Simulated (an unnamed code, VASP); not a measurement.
**One calculation of TiC, two programs**

The input POSCAR:

```
TiC
1.0
    0.0000000000      2.1640000000      2.1640000000
    2.1640000000      0.0000000000      2.1640000000
    2.1640000000      2.1640000000      0.0000000000
Ti C
1 1
Direct
    0.0000000000      0.0000000000      0.0000000000
    0.5086645102      0.4913354898      0.5086645102
```

Contents of INCAR.step1:

```
PREC     = Accurate       # precision mode
ENCUT    = 520            # plane-wave cutoff, eV
ISMEAR   = 0              # smearing method
SIGMA    = 0.15           # smearing width, eV
LREAL    = False          # projectors in reciprocal space
LASPH    = True           # aspherical terms in the spheres
NELM     = 80             # most SCF steps
NBANDS   = 15             # bands
GGA      = PE             # functional
ALGO     = Normal         # electronic algorithm
EDIFF    = 1E-4           # SCF threshold, eV
LWAVE    = True           # write WAVECAR
LCHARG   = False          # write CHGCAR
```

Contents of INCAR.step2:

```
PREC     = Accurate       # precision mode
ENCUT    = 520            # plane-wave cutoff, eV
EDIFF    = 1E-6           # SCF threshold, eV
ISMEAR   = 0              # smearing method
SIGMA    = 0.15           # smearing width, eV
LREAL    = False          # projectors in reciprocal space
LASPH    = True           # aspherical terms in the spheres
NELM     = 80             # most SCF steps
ALGO     = Normal         # electronic algorithm
ISIF     = 2              # what is computed and relaxed
LWAVE    = False          # write WAVECAR
LCHARG   = False          # write CHGCAR
METAGGA  = R2SCAN         # meta-GGA
LMIXTAU  = True         
NBANDS   = 15             # bands
ISTART   = 1
```

KPOINTS

```
regular mesh
0
Gamma
  18 18 18
```

Input for the unnamed code:

```yaml
crystal:
  lattice:
    - [0.0, 2.164, 2.164]
    - [2.164, 0.0, 2.164]
    - [2.164, 2.164, 0.0]
  atoms:
    - { symbol: Ti, position: [0.0, 0.0, 0.0] }
    - { symbol: C, position: [0.5086645102, 0.4913354898, 0.5086645102] }
basis:
  ecutwfc: 500
kpoints:
  mp_grid: { grid: [18, 18, 18] }
hamiltonian:
  xc: r2scan
scf:
  occupations: { method: gaussian, width: 0.15 }
output:
  forces: true
  stress: true
  eigenvalues: true
```

Change from the starting cell: all C atoms moved +0.037 Å, as atom 2 along Cartesian [0 1 0].

Alike in both runs: task single point; functional r2SCAN; k mesh 18 × 18 × 18; occupations gaussian, width 0.15 eV; no spin polarisation.

|  | VASP | unnamed code |
| --- | --- | --- |
| version | VASP 6.6.1 | unnamed code |
| potentials or method | VASP PAW PBE potentials, release 64 (Ti_sv, C) | scalar-relativistic, plane waves, PAW |
| plane-wave cutoff (eV) | 520 | 500 |
| valence electrons in the cell | 16 | 16 |

```tsv
	VASP	unnamed code	unnamed code less VASP
gap on the k mesh at the Fermi level (eV)	none	none	-
pressure (GPa)	1.1	0.1	-0.95
traceless stress, the component that is largest in VASP (GPa)	0.27	0.26	-0.008
rms of the force components (eV/Å)	0.203	0.198	-0.0044
```

VASP's potentials were made for PBE, not for r2SCAN. Atom by atom the forces differ by 0.004 eV/Å (rms over components). A gap of «none» marks a metal or a gap that the smearing closes.

Run times:

- unnamed code: 21 s of wall time on 1 thread of an AMD EPYC 7R43 (Zen 3), started by `dft run input.yaml --threads 1 --pin off --max-ram 2560MiB --backend cpu --events-out ev --progress --plain --runs-dir out`.

Each run was timed once on a shared host, so it is rough. A time includes anything else that the run computed. The unnamed code was a development build. These times show the scale of the cost.
